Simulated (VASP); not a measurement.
# BC31 (a cell with a defect) in VASP: single point with PBE

Aim: the single point of BC31 (a cell with a defect) with PBE.

Everything below comes from runs of VASP 6.6.1. Logs are shortened: lines on timing, memory, paths and dates and some standing lists are left out, and cuts for length are marked.

## Step 1: The cell of the first run

The cell holds a defect, 64 atoms: a = 7.143 Å, b = 7.143 Å, c = 7.143 Å, α = 90.00°, β = 90.00°, γ = 90.00°.

## Step 2: Single point, PBE

INCAR

```
PREC     = Accurate       # precision mode
ENCUT    = 520            # plane-wave cutoff, eV
EDIFF    = 1E-6           # SCF threshold, eV
ISMEAR   = 0              # smearing method
SIGMA    = 0.01           # smearing width, eV
LREAL    = Auto         
LASPH    = True           # aspherical terms in the spheres
NELM     = 100            # most SCF steps
ALGO     = Normal         # electronic algorithm
ISIF     = 2              # what is computed and relaxed
LWAVE    = False          # write WAVECAR
LCHARG   = False          # write CHGCAR
GGA      = PE             # functional
NBANDS   = 165            # bands
NELECT   = 256.0
```

KPOINTS

```
Automatic mesh
0
Gamma
  2 2 2
```

POSCAR

```
BC31
1.0
    7.1433410330      0.0000000000      0.0000000000
    0.0000000000      7.1433410330      0.0000000000
    0.0000000000      0.0000000000      7.1433410330
B C
2 62
Direct
    0.0028759265      0.0028759265     -0.0028759265
    0.8721240735      0.8721240735      0.1278759265
   -0.0001825208     -0.0001825208      0.4996654407
   -0.0001825208      0.5003345593      0.0001825208
   -0.0004076506      0.4993975523      0.5006024477
    0.5003345593     -0.0001825208      0.0001825208
    0.4993975523     -0.0004076506      0.5006024477
    0.4993975523      0.4993975523      0.0004076506
    0.5001762072      0.5001762072      0.4998237928
    0.0011653535      0.2502515861      0.2504044761
   -0.0017797216      0.2511023369      0.7488976631
    0.0021139312      0.7463645424      0.2536354576
    0.0011653535      0.7495955239      0.7497484139
    0.4996138337      0.2504891122      0.2494608142
    0.4999520283      0.2497012272      0.7502987728
    0.5001208348      0.7503105584      0.2496894416
    0.4996138337      0.7505391858      0.7495108878
    0.2502515861      0.0011653535      0.2504044761
    0.2511023369     -0.0017797216      0.7488976631
    0.2504891122      0.4996138337      0.2494608142
    0.2497012272      0.4999520283      0.7502987728
    0.7463645424      0.0021139312      0.2536354576
    0.7495955239      0.0011653535      0.7497484139
    0.7503105584      0.5001208348      0.2496894416
    0.7505391858      0.4996138337      0.7495108878
    0.2511023369      0.2511023369      0.0017797216
    0.2497012272      0.2497012272      0.5000479717
    0.2502515861      0.7495955239     -0.0011653535
    0.2504891122      0.7505391858      0.5003861663
    0.7495955239      0.2502515861     -0.0011653535
    0.7505391858      0.2504891122      0.5003861663
    0.7463645424      0.7463645424     -0.0021139312
    0.7503105584      0.7503105584      0.4998791652
    0.1286354576      0.1286354576      0.1271139312
    0.1246894416      0.1246894416      0.6251208348
    0.1254044761      0.6247484139      0.1261653535
    0.1244608142      0.6245108878      0.6246138337
    0.6247484139      0.1254044761      0.1261653535
    0.6245108878      0.1244608142      0.6246138337
    0.6238976631      0.6238976631      0.1232202784
    0.6252987728      0.6252987728      0.6249520283
    0.1244608142      0.3753861663      0.3754891122
    0.1246894416      0.3748791652      0.8753105584
    0.1254044761      0.8738346465      0.3752515861
    0.1286354576      0.8728860688      0.8713645424
    0.6252987728      0.3750479717      0.3747012272
    0.6245108878      0.3753861663      0.8755391858
    0.6238976631      0.8767797216      0.3761023369
    0.6247484139      0.8738346465      0.8745955239
    0.3753861663      0.1244608142      0.3754891122
    0.3748791652      0.1246894416      0.8753105584
    0.3750479717      0.6252987728      0.3747012272
    0.3753861663      0.6245108878      0.8755391858
    0.8738346465      0.1254044761      0.3752515861
    0.8728860688      0.1286354576      0.8713645424
    0.8767797216      0.6238976631      0.3761023369
    0.8738346465      0.6247484139      0.8745955239
    0.3756024477      0.3756024477      0.1245923494
    0.3748237928      0.3748237928      0.6251762072
    0.3746654407      0.8751825208      0.1248174792
    0.3756024477      0.8754076506      0.6243975523
    0.8751825208      0.3746654407      0.1248174792
    0.8754076506      0.3756024477      0.6243975523
    0.8751825208      0.8751825208      0.6253345593
```

Potentials or basis: VASP PAW PBE potentials, release 64 (B, C).

Command:

```bash
$ cat potpaw_PBE.64/B/POTCAR potpaw_PBE.64/C/POTCAR > POTCAR
$ mpirun -np 1 vasp_std > vasp.out
```

OUTCAR:

```text
PREC = Accurate
   ENCUT = 520
   EDIFF = 1E-6
   ISMEAR = 0
   LREAL = Auto
   LASPH = True
   NELM = 100
   ISIF = 2
   GGA = PE
   NELECT = 256.0

 ion  position               nearest neighbor table
   1  0.003  0.003  0.997-  34 1.57  45 1.57  55 1.57   2 1.62
   2  0.872  0.872  0.128-  12 1.57  22 1.57  32 1.57   1 1.62
   3  1.000  1.000  0.500-  64 1.55  35 1.55  54 1.55  44 1.55
   4  1.000  0.500  0.000-  62 1.55  43 1.55  57 1.55  36 1.55
   5  1.000  0.499  0.501-  63 1.53  56 1.53  37 1.54  42 1.54
   6  0.500  1.000  0.000-  60 1.55  51 1.55  38 1.55  49 1.55
[... 56 lines left out ...]
  63  0.875  0.376  0.624-   5 1.53  11 1.53  25 1.54  31 1.54
  64  0.875  0.875  0.625-   3 1.55  33 1.55  23 1.55  13 1.55

  LATTYP: Found a simple cubic cell.
 ALAT       =     7.1433410330

  Lattice vectors:

 A1 = (   7.1433410330,   0.0000000000,   0.0000000000)
 A2 = (   0.0000000000,   7.1433410330,   0.0000000000)
 A3 = (   0.0000000000,   0.0000000000,   7.1433410330)

Analysis of symmetry for initial positions (statically):
=====================================================================
 Subroutine PRICEL returns:
 Original cell was already a primitive cell.

 Routine SETGRP: Setting up the symmetry group for a
 simple cubic supercell.

 Subroutine GETGRP returns: Found 12 space group operations
 (whereof  6 operations were pure point group operations)
 out of a pool of 48 trial point group operations.

The static configuration has the point symmetry C_3v.
 The point group associated with its full space group is D_3d.

Analysis of symmetry for dynamics (positions and initial velocities):
=====================================================================
 Subroutine PRICEL returns:
 Original cell was already a primitive cell.

 Routine SETGRP: Setting up the symmetry group for a
 simple cubic supercell.

 Subroutine GETGRP returns: Found 12 space group operations
 (whereof  6 operations were pure point group operations)
 out of a pool of 48 trial point group operations.

The dynamic configuration has the point symmetry C_3v.
 The point group associated with its full space group is D_3d.

 Subroutine INISYM returns: Found 12 space group operations
 (whereof  6 operations are pure point group operations),
 and found     1 'primitive' translations

----------------------------------------------------------------------------------------

                                     Primitive cell

  volume of cell :     364.5056

  direct lattice vectors                    reciprocal lattice vectors
     7.143341033  0.000000000  0.000000000     0.139990516  0.000000000  0.000000000
     0.000000000  7.143341033  0.000000000     0.000000000  0.139990516  0.000000000
     0.000000000  0.000000000  7.143341033     0.000000000  0.000000000  0.139990516

  length of vectors
     7.143341033  7.143341033  7.143341033     0.139990516  0.139990516  0.139990516

  position of ions in fractional coordinates (direct lattice)
     0.002875927  0.002875927  0.997124073
     0.872124073  0.872124073  0.127875927
     0.999817479  0.999817479  0.499665441
     0.999817479  0.500334559  0.000182521
     0.999592349  0.499397552  0.500602448
     0.500334559  0.999817479  0.000182521
[... 56 lines left out ...]
     0.875407651  0.375602448  0.624397552
     0.875182521  0.875182521  0.625334559

  ion indices of the primitive-cell ions
   primitive index   ion index
                 1           1
                 2           2
                 3           3
                 4           4
                 5           5
                 6           6
[... 56 lines left out ...]
                63          63
                64          64

----------------------------------------------------------------------------------------

 KPOINTS: Automatic mesh

Automatic generation of k-mesh.
 Grid dimensions read from file:
 generate k-points for:    2    2    2

 Generating k-lattice:

  Cartesian coordinates                     Fractional coordinates (reciprocal lattice)
     0.069995258  0.000000000  0.000000000     0.500000000  0.000000000  0.000000000
     0.000000000  0.069995258  0.000000000     0.000000000  0.500000000  0.000000000
     0.000000000  0.000000000  0.069995258     0.000000000  0.000000000  0.500000000

  Length of vectors
     0.069995258  0.069995258  0.069995258

  Shift w.r.t. Gamma in fractional coordinates (k-lattice)
     0.000000000  0.000000000  0.000000000

 Subroutine IBZKPT returns following result:
 ===========================================

 Found      4 irreducible k-points:

 Following reciprocal coordinates:
            Coordinates               Weight
  0.000000  0.000000  0.000000      1.000000
  0.500000  0.000000  0.000000      3.000000
  0.500000  0.500000  0.000000      3.000000
  0.500000  0.500000  0.500000      1.000000
   k-points           NKPTS =      4   k-points in BZ     NKDIM =      4   number of bands    NBANDS=    165
   number of dos      NEDOS =    301   number of ions     NIONS =     64
   total plane-waves  NPLWV = 157464
   dimension x,y,z NGX =    54 NGY =   54 NGZ =   54
   dimension x,y,z NGXF=   108 NGYF=  108 NGZF=  108
   ions per type =               2  62
   NGX,Y,Z   is equivalent  to a cutoff of  12.57, 12.57, 12.57 a.u.
   NGXF,Y,Z  is equivalent  to a cutoff of  25.13, 25.13, 25.13 a.u.
 SYSTEM =  unknown system
   PREC   = accura    normal or accurate (medium, high low for compatibility)
   ISTART =      0    job   : 0-new  1-cont  2-samecut
   ICHARG =      2    charge: 1-file 2-atom 10-const
   ISPIN  =      1    spin polarized calculation?
   LNONCOLLINEAR =      F non collinear calculations
   LSORBIT =      F    spin-orbit coupling
   LASPH  =      T    aspherical Exc in radial PAW
   ENCUT  =  520.0 eV  38.22 Ry    6.18 a.u.  13.28 13.28 13.28*2*pi/ulx,y,z
   NELM   =    100;   NELMIN=  2; NELMDL= -5     # of ELM steps
   EDIFF  = 0.1E-05   stopping-criterion for ELM
   LREAL  =      T    real-space projection
   EDIFFG = 0.1E-04   stopping-criterion for IOM
   NSW    =      0    number of steps for IOM
[... 5 lines left out ...]
   TEBEG  =    0.0;   TEEND  =   0.0 temperature during run
   PSTRESS=    0.0 pullay stress
   NELECT =     256.0000    total number of electrons
   NUPDOWN=      -1.0000    fix difference up-down
   EMIN   =  10.00;   EMAX   =-10.00  energy-range for DOS
   EFERMI =   0.00;   METHOD = LEGACY
   ISMEAR =     0;   SIGMA  =   0.01  broadening in eV -4-tet -1-fermi 0-gaus
   EFERMI_NEDOS =   21; number of points for ismear=-14 and -15
   IALGO  =     38    algorithm
   IMIX   =      4    mixing-type and parameters
     AMIX     =   0.40;   BMIX     =  1.00
     AMIX_MAG =   1.60;   BMIX_MAG =  1.00
  volume/ion in A,a.u.               =       5.70        38.43
  Fermi-wavevector in a.u.,A,eV,Ry     =   1.455191  2.749913 28.811450  2.117582
  Thomas-Fermi vector in A             =   2.572255
   LORBIT       =      0    0 simple, 1 ext, 2 COOP (PROOUT), +10 PAW based schemes
   GGA     = PE    functional components
   LHFCALC =     F    Hartree Fock is set to
   AEXX    =    0.0000 exact exchange contribution
   IVDW    =     0    specifies the selected vdW correction
   LEPSILON=     F    determine dielectric tensor
   LRPA    =     F    only Hartree local field effects (RPA)
 non-spin polarized calculation
 Gauss-broadening in eV      SIGMA  =   0.01
  energy-cutoff  :      520.00
  volume of cell :      364.51
 maximum number of plane-waves:      9890
 NGX is ok and might be reduce to    54

 number of electron     255.9999990 magnetization

 Free energy of the ion-electron system (eV)
  ---------------------------------------------------
  ext. energy  EPLUGINS =         0.00000000
  ---------------------------------------------------
  free energy    TOTEN  =      -554.42690806 eV

  energy without entropy =     -554.42690806  energy(sigma->0) =     -554.42690806

 E-fermi :  10.8856     XC(G=0): -13.2557

 val. band max:       10.8288169358   @ k =   0.0000   0.0000   0.0000
 cond. band min:      13.6893129230   @ k =   0.5000   0.0000   0.0000
 fundamental gap:      2.8604959873
 Fermi energy:        10.8855754410

 k-point     1 :       0.0000    0.0000    0.0000
  band No.  band energies     occupation
      1     -11.9016      2.00000
      2      -9.7458      2.00000
      3      -9.7458      2.00000
      4      -9.6601      2.00000
      5      -9.6601      2.00000
      6      -9.5498      2.00000
[... 132 lines left out ...]
    139      14.5453      0.00000
    140      14.8076      0.00000

 k-point     2 :       0.5000    0.0000    0.0000
  band No.  band energies     occupation
      1     -11.4717      2.00000
      2     -11.1648      2.00000
      3      -9.2765      2.00000
      4      -9.2190      2.00000
      5      -9.1947      2.00000
      6      -9.1392      2.00000
[... 132 lines left out ...]
    139      16.1320      0.00000
    140      16.1742      0.00000

 k-point     3 :       0.5000    0.5000    0.0000
  band No.  band energies     occupation
      1     -10.9797      2.00000
      2     -10.8343      2.00000
      3     -10.7959      2.00000
      4     -10.3183      2.00000
      5      -8.7471      2.00000
      6      -8.7384      2.00000
[... 132 lines left out ...]
    139      15.9417      0.00000
    140      16.0579      0.00000

 k-point     4 :       0.5000    0.5000    0.5000
  band No.  band energies     occupation
      1     -10.4606      2.00000
      2     -10.3693      2.00000
      3     -10.3693      2.00000
      4     -10.3530      2.00000
      5     -10.1528      2.00000
      6     -10.1528      2.00000
[... 132 lines left out ...]
    139      15.4977      0.00000
    140      15.5543      0.00000
 [bands above 140 left out]

------------------------ aborting loop because EDIFF is reached ----------------------------------------

  FORCE on cell =-STRESS in cart. coord.  units (eV):
  Direction    XX          YY          ZZ          XY          YZ          ZX
  --------------------------------------------------------------------------------------
  -------------------------------------------------------------------------------------
  Total       39.2036480     39.2036480     39.2036480      0.1320707     -0.1320707     -0.1320707
  in kB      172.3188985    172.3188985    172.3188985      0.5805144     -0.5805144     -0.5805144
  external PRESSURE =     172.3188985 kB  Pullay stress =       0.0000000 kB

 VOLUME and BASIS-vectors are now :
 -----------------------------------------------------------------------------
  energy-cutoff  :      520.00
  volume of cell :      364.51
      direct lattice vectors                 reciprocal lattice vectors
     7.143341033  0.000000000  0.000000000     0.139990516  0.000000000  0.000000000
     0.000000000  7.143341033  0.000000000     0.000000000  0.139990516  0.000000000
     0.000000000  0.000000000  7.143341033     0.000000000  0.000000000  0.139990516

 POSITION                                       TOTAL-FORCE (eV/Angst)
 -----------------------------------------------------------------------------------
      0.02054      0.02054      7.12280        -0.000768     -0.000768      0.000768
      6.22988      6.22988      0.91346         0.000768      0.000768     -0.000768
      7.14204      7.14204      3.56928         0.000337      0.000337      0.004615
      7.14204      3.57406      0.00130         0.000337     -0.004615     -0.000337
      7.14043      3.56737      3.57597        -0.002760     -0.000982      0.000982
      3.57406      7.14204      0.00130        -0.004615      0.000337     -0.000337
[... 56 lines left out ...]
      6.25334      2.68306      4.46028         0.002760      0.000982     -0.000982
      6.25173      6.25173      4.46698        -0.000337     -0.000337     -0.004615
 -----------------------------------------------------------------------------------
    total drift:                               -0.000024     -0.000024      0.000024

  FREE ENERGIE OF THE ION-ELECTRON SYSTEM (eV)
  ---------------------------------------------------
  free  energy   TOTEN  =      -554.4269080625 eV

  energy  without entropy=     -554.4269080625  energy(sigma->0) =     -554.42690806
```

Run time: 12 min. Hardware: 1 thread of AMD EPYC 7R43 (Zen 3), shared host; peak memory 0.42 GiB.

Results:

| Property | Result |
| --- | --- |
| Free energy | -554.4269 eV |
| Largest force | 0.012 eV/Å |

Forces in eV/Å, atoms in the order of the input:
```
B   -0.001 -0.001  0.001
B    0.001  0.001 -0.001
C    0.000  0.000  0.005
C    0.000 -0.005  0.000
C   -0.003 -0.001  0.001
C   -0.005  0.000  0.000
C   -0.001 -0.003  0.001
C   -0.001 -0.001  0.003
C   -0.006 -0.006  0.006
C   -0.009 -0.002 -0.001
C    0.005  0.006 -0.006
C    0.001  0.009 -0.009
C   -0.009  0.001  0.002
C   -0.004  0.004  0.000
C   -0.002  0.000  0.000
C    0.002  0.004 -0.004
C   -0.004  0.000 -0.004
C   -0.002 -0.009 -0.001
C    0.006  0.005 -0.006
C    0.004 -0.004  0.000
C    0.000 -0.002  0.000
C    0.009  0.001 -0.009
C    0.001 -0.009  0.002
C    0.004  0.002 -0.004
C    0.000 -0.004 -0.004
C    0.006  0.006 -0.005
C    0.000  0.000  0.002
C   -0.002  0.001  0.009
C    0.004  0.000  0.004
C    0.001 -0.002  0.009
C    0.000  0.004  0.004
C    0.009  0.009 -0.001
C    0.004  0.004 -0.002
C   -0.009 -0.009  0.001
C   -0.004 -0.004  0.002
C   -0.001  0.002 -0.009
C    0.000 -0.004 -0.004
C    0.002 -0.001 -0.009
C   -0.004  0.000 -0.004
C   -0.006 -0.006  0.005
C    0.000  0.000 -0.002
C    0.000  0.004  0.004
C   -0.004 -0.002  0.004
C   -0.001  0.009 -0.002
C   -0.009 -0.001  0.009
C    0.000  0.002  0.000
C   -0.004  0.004  0.000
C   -0.006 -0.005  0.006
C    0.002  0.009  0.001
C    0.004  0.000  0.004
C   -0.002 -0.004  0.004
C    0.002  0.000  0.000
C    0.004 -0.004  0.000
C    0.009 -0.001 -0.002
C   -0.001 -0.009  0.009
C   -0.005 -0.006  0.006
C    0.009  0.002  0.001
C    0.001  0.001 -0.003
C    0.006  0.006 -0.006
C    0.005  0.000  0.000
C    0.001  0.003 -0.001
C    0.000  0.005  0.000
C    0.003  0.001 -0.001
C    0.000  0.000 -0.005
```

Levels at points of the mesh, in eV from the Fermi level:
```
           k point  band 126  band 127  band 128  band 129  band 130  band 131
(0.00, 0.00, 0.00)     -0.87     -0.87     -0.06      2.96      2.96      3.03
(0.50, 0.00, 0.00)     -2.11     -1.79     -0.58      2.80      2.84      3.78
(0.50, 0.50, 0.00)     -1.94     -1.38     -0.45      4.22      4.26      4.42
(0.50, 0.50, 0.50)     -1.73     -1.73     -0.35      4.52      4.52      4.52
```

Caveat: the k points lie up to 0.44 Å⁻¹ apart; the cell carries a net charge on a neutralising background, which shifts energy and pressure; the cell is charged against a uniform background, so pressure and absolute levels hang on convention.
